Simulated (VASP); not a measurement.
# Al30Si (a cell with a defect) in VASP: further runs, part 2 of 2

VASP 6.6.1. The steps go on from the part before.

### Step 3. Single point, PBEsol

Input file INCAR:

```
SYSTEM = Al30Si
PREC = Accurate
ENCUT = 520
EDIFF = 1E-6
ISMEAR = 0
SIGMA = 0.1
LREAL = Auto
LASPH = .True.
NELM = 100
ALGO = Normal
ISIF = 2
LWAVE = .False.
LCHARG = .False.
GGA = PS
NBANDS = 68
```

Input file KPOINTS:

```
regular mesh
0
Gamma
  3 3 3
  0 0 0
```

Input file POSCAR:

```
Al30Si
1.0
    8.1000000000      0.0000000000      0.0000000000
    0.0000000000      8.1000000000      0.0000000000
    0.0000000000      0.0000000000      8.1000000000
Al Si
30 1
Direct
    0.5033001235      0.0033440741      0.0037317284
    0.7494988889      0.2503175309      0.0020072840
    0.7470391358      0.0050554321      0.2484459259
    0.0021335802      0.0000701235     -0.0005193827
    0.2553740741      0.2503343210      0.0040697531
    0.5033343210      0.4973467901      0.0036711111
    0.7517746914      0.7503165432     -0.0009764198
    0.2483146914     -0.0029812346      0.2512593827
    0.7470039506      0.4955349383      0.2484379012
    0.4987245679      0.0023179012      0.5006811111
    0.7478900000      0.2503167901      0.4963898765
    0.7514116049     -0.0010306173      0.7487106173
    0.0021190123      0.5005691358     -0.0005191358
    0.2515290123      0.7503397531     -0.0034086420
    0.0036288889      0.2503179012      0.2531371605
    0.2483541975      0.5036233333      0.2512111111
    0.5026951852      0.7503243210      0.2491208642
    0.0029353086      0.0013939506      0.5002014815
    0.4987006173      0.4983459259      0.5007013580
    0.7520116049      0.7502934568      0.4994032099
    0.2514080247      0.0033259259      0.7484191358
    0.5000490123      0.2503239506      0.7501432099
    0.7514400000      0.5016749383      0.7486843210
   -0.0047153086      0.7502901235      0.2481740741
    0.0029888889      0.4992161728      0.5001756790
    0.2507769136      0.7503338272      0.5013344444
    0.0028014815      0.2503208642      0.7478216049
    0.2513962963      0.4973479012      0.7484337037
    0.5027487654      0.7503559259      0.7526576543
    0.0027735802      0.7503183951      0.7485953086
    0.4678787654      0.2503391358      0.2740329630
```

Potentials or basis: VASP PAW PBE potentials, release 64 (Al, Si).

Launch:

```
$ cat potpaw_PBE.64/Al/POTCAR potpaw_PBE.64/Si/POTCAR > POTCAR
$ mpirun -np 1 vasp_std > vasp.out
```

OUTCAR:

```text
SYSTEM = Al30Si
   PREC = Accurate
   ENCUT = 520
   EDIFF = 1E-6
   ISMEAR = 0
   LREAL = Auto
   LASPH = .True.
   NELM = 100
   ISIF = 2
   GGA = PS

 ion  position               nearest neighbor table
   1  0.503  0.003  0.004-   3 2.80   2 2.82   5 2.83  17 2.86  22 2.87   7 2.87   8 2.88  12 2.88
                            29 2.89  14 2.89  21 2.91  31 2.98
   2  0.749  0.250  0.002-   9 2.82   3 2.82   1 2.82   6 2.82  22 2.87  13 2.88   4 2.88  12 2.89
                            23 2.89  15 2.89  27 2.91  31 3.17
   3  0.747  0.005  0.248-   1 2.80   2 2.82  11 2.82  17 2.86  10 2.87  15 2.88  24 2.88   4 2.89
                             7 2.89  20 2.90  18 2.91  31 3.02
   4  0.002  0.000  0.999-   8 2.85  24 2.86  14 2.86   7 2.86  21 2.87  30 2.87  12 2.87  27 2.87
                             2 2.88   5 2.88  15 2.89   3 2.89
   5  0.255  0.250  0.004-  31 2.78   1 2.83   6 2.83  22 2.86  16 2.87   8 2.87  15 2.87  28 2.88
                            21 2.88  13 2.88   4 2.88  27 2.91
   6  0.503  0.497  0.004-   9 2.80   2 2.82   5 2.83  17 2.86  22 2.87   7 2.87  16 2.88  23 2.88
                            29 2.89  14 2.89  28 2.90  31 2.98
   7  0.752  0.750  0.999-  24 2.82  29 2.84  12 2.86  23 2.86  17 2.86  13 2.86   4 2.86  30 2.87
                             6 2.87   1 2.87   3 2.89   9 2.89
[... 293 lines left out ...]
      6      -1.1826      2.00000
[... 857 lines left out ...]
     58       9.3225      0.00000
     59       9.4331      0.00000
 [bands above 59 left out]

------------------------ aborting loop because EDIFF is reached ----------------------------------------

  FORCE on cell =-STRESS in cart. coord.  units (eV):
  Direction    XX          YY          ZZ          XY          YZ          ZX
  --------------------------------------------------------------------------------------
  -------------------------------------------------------------------------------------
  Total       -9.4900353    -10.1094157     -9.3655014     -0.0026032      0.0032545      0.4802602
  in kB      -28.6103620    -30.4776572    -28.2349198     -0.0078480      0.0098115      1.4478784
  external PRESSURE =     -29.1076463 kB  Pullay stress =       0.0000000 kB

 VOLUME and BASIS-vectors are now :
 -----------------------------------------------------------------------------
  energy-cutoff  :      520.00
  volume of cell :      531.44
      direct lattice vectors                 reciprocal lattice vectors
     8.100000000  0.000000000  0.000000000     0.123456790  0.000000000  0.000000000
     0.000000000  8.100000000  0.000000000     0.000000000  0.123456790  0.000000000
     0.000000000  0.000000000  8.100000000     0.000000000  0.000000000  0.123456790

 POSITION                                       TOTAL-FORCE (eV/Angst)
 -----------------------------------------------------------------------------------
      4.07673      0.02709      0.03023        -0.024355      0.002057      0.006125
      6.07094      2.02757      0.01626        -0.021091      0.000777      0.023294
      6.05102      0.04095      2.01241        -0.012726     -0.011178      0.016135
      0.01728      0.00057      8.09579        -0.013389     -0.010500      0.015524
      2.06853      2.02771      0.03297        -0.053098      0.000782     -0.026423
      4.07701      4.02851      0.02974        -0.025287     -0.003028      0.006178
[... 23 lines left out ...]
      0.02247      6.07758      6.06362        -0.002883      0.001472      0.003990
      3.78982      2.02775      2.21967         0.377000     -0.000652     -0.272056
 -----------------------------------------------------------------------------------
    total drift:                                0.031939      0.006223     -0.004356

  FREE ENERGIE OF THE ION-ELECTRON SYSTEM (eV)
  ---------------------------------------------------
  free  energy   TOTEN  =      -127.8190395170 eV

  energy  without entropy=     -127.7736519305  energy(sigma->0) =     -127.79634572
```

OSZICAR:

```text
N       E                     dE             d eps       ncg     rms          rms(c)
DAV:   1     0.118685642157E+03    0.11869E+03   -0.32766E+04  1904   0.111E+03
DAV:   2    -0.114449700391E+03   -0.23314E+03   -0.21777E+03  2244   0.143E+02
DAV:   3    -0.128536931634E+03   -0.14087E+02   -0.13391E+02  2352   0.283E+01
DAV:   4    -0.128878560746E+03   -0.34163E+00   -0.33821E+00  2328   0.477E+00
DAV:   5    -0.128885823491E+03   -0.72627E-02   -0.72496E-02  2304   0.799E-01    0.786E+00
DAV:   6    -0.128171387929E+03    0.71444E+00   -0.60007E-01  2296   0.202E+00    0.462E+00
DAV:   7    -0.127857521273E+03    0.31387E+00   -0.26977E-01  2232   0.140E+00    0.114E+00
DAV:   8    -0.127822687357E+03    0.34834E-01   -0.30667E-02  2316   0.484E-01    0.525E-01
DAV:   9    -0.127819663355E+03    0.30240E-02   -0.35403E-03  2240   0.161E-01    0.324E-01
DAV:  10    -0.127819096542E+03    0.56681E-03   -0.64327E-04  2328   0.683E-02    0.688E-02
DAV:  11    -0.127819043326E+03    0.53216E-04   -0.12033E-04  2272   0.280E-02    0.292E-02
DAV:  12    -0.127819040493E+03    0.28330E-05   -0.16752E-05  2432   0.103E-02    0.913E-03
DAV:  13    -0.127819039517E+03    0.97610E-06   -0.11845E-06  1368   0.333E-03
   1 F= -.12781904E+03 E0= -.12779635E+03  d E =-.453876E-01
```

Run time: 12 min. Hardware: 1 thread of AMD EPYC 7R13 (Zen 3), shared host; peak memory 0.61 GiB.

Results:

```yaml
Free_energy: -127.8190 eV
Pressure: -2.9 GPa
Largest_force: 0.465 eV/Å
Band_gap_on_the_k_mesh: zero (bands 47 and 48 overlap by 0.35 eV)
```

Forces in eV/Å, atoms in the order of the input:
```
Al  -0.024  0.002  0.006
Al  -0.021  0.001  0.023
Al  -0.013 -0.011  0.016
Al  -0.013 -0.011  0.016
Al  -0.053  0.001 -0.026
Al  -0.025 -0.003  0.006
Al  -0.015  0.002  0.017
Al   0.012  0.078  0.030
Al  -0.013  0.011  0.016
Al  -0.031  0.035 -0.003
Al   0.000 -0.001  0.026
Al  -0.011 -0.002  0.012
Al  -0.014  0.012  0.015
Al  -0.005  0.001  0.039
Al  -0.048 -0.001 -0.013
Al   0.013 -0.079  0.030
Al  -0.014  0.000  0.006
Al  -0.011  0.009 -0.002
Al  -0.031 -0.036 -0.003
Al  -0.016  0.001  0.005
Al   0.000 -0.007  0.006
Al   0.000  0.000  0.016
Al  -0.013  0.000  0.013
Al   0.015 -0.001  0.007
Al  -0.010 -0.007 -0.004
Al  -0.004  0.001  0.004
Al  -0.016  0.000  0.001
Al   0.001  0.006  0.005
Al  -0.012 -0.001  0.004
Al  -0.003  0.001  0.004
Si   0.377 -0.001 -0.272
```

Stress tensor (GPa, compression positive):
```
-2.86  0.00  0.14
 0.00 -3.05  0.00
 0.14  0.00 -2.82
```

Levels at points of the mesh, in eV from the Fermi level:
```csv
k point,band 43,band 44,band 45,band 46,band 47,band 48,band 49,band 50,band 51,band 52
"(0.00, 0.00, 0.00)",-0.41,-0.34,-0.34,0.29,0.34,0.39,0.43,0.45,0.51,0.51
```

Caveat: the PAW data sets were made with another functional, which shifts forces and pressure a little.
